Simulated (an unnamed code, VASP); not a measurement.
**Ga2SeS2: VASP beside the unnamed code**

```
Ga Se S
1.0
    -1.86327    1.86327    7.62382
     1.86327   -1.86327    7.62382
     1.86327    1.86327   -7.62382
Ga Se S
2 1 2
Direct
  0.16207 0.16207 0.00000
  0.83793 0.83793 0.00000
  0.50000 0.50000 0.00000
  0.66496 0.66496 0.00000
  0.33504 0.33504 0.00000
```

Change from the starting cell: species swapped into the Ba2RuN2 type (I4/mmm, No. 139).

Alike in both runs: functional PBE; k mesh 6 × 6 × 6; occupations gaussian, width 0.1 eV; no spin polarisation.

The unnamed code relaxed the structure, and its values are those at the end. VASP's run is a single point on that final structure, the one shown.

|  | VASP | unnamed code |
| --- | --- | --- |
| version | VASP 6.6.1 | unnamed code |
| potentials or method | VASP PAW PBE potentials, release 64 (Ga_d, Se, S) | scalar-relativistic, plane waves, PAW |
| plane-wave cutoff (eV) | 520 | 420 |
| valence electrons in the cell | 44 | 54 |

VASP gave:

* gap on the k mesh at the Fermi level (eV): none
* pressure (GPa): 0.2
* rms of the force components (eV/Å): 0.016

Question: Estimate the unnamed code's values.

Answer: gap on the k mesh at the Fermi level (eV): none; pressure (GPa): 0.1; rms of the force components (eV/Å): 0.012.

A gap of «none» marks a metal or a gap that the smearing closes. The functional is the same, so the differences come from potentials, cutoffs and numerics. VASP's potentials hold 44 valence electrons a cell and the unnamed code's 54, so a difference there can come from the potentials and not from the codes.

The k mesh is coarse, so the values compare programs but aren't converged.

Cost of the runs:

|  | VASP | unnamed code |
| --- | --- | --- |
| wall time | not given | 152 s |
| run on | 1 core | 1 thread |
| processor | Intel Xeon 8259CL | Intel Xeon at 2.5 GHz (Skylake/Cascade Lake) |
| launch command | `mpirun -np 1 vasp_std > vasp.out` | `dft run input.yaml --threads 1 --pin off --max-ram 2560MiB --backend cpu --events-out ev --progress --plain --runs-dir out` |

Each time is that of a single run on a host shared with other jobs, which can slow it. The unnamed code's time covers its whole relaxation, of 9 steps. The unnamed code was a development build.
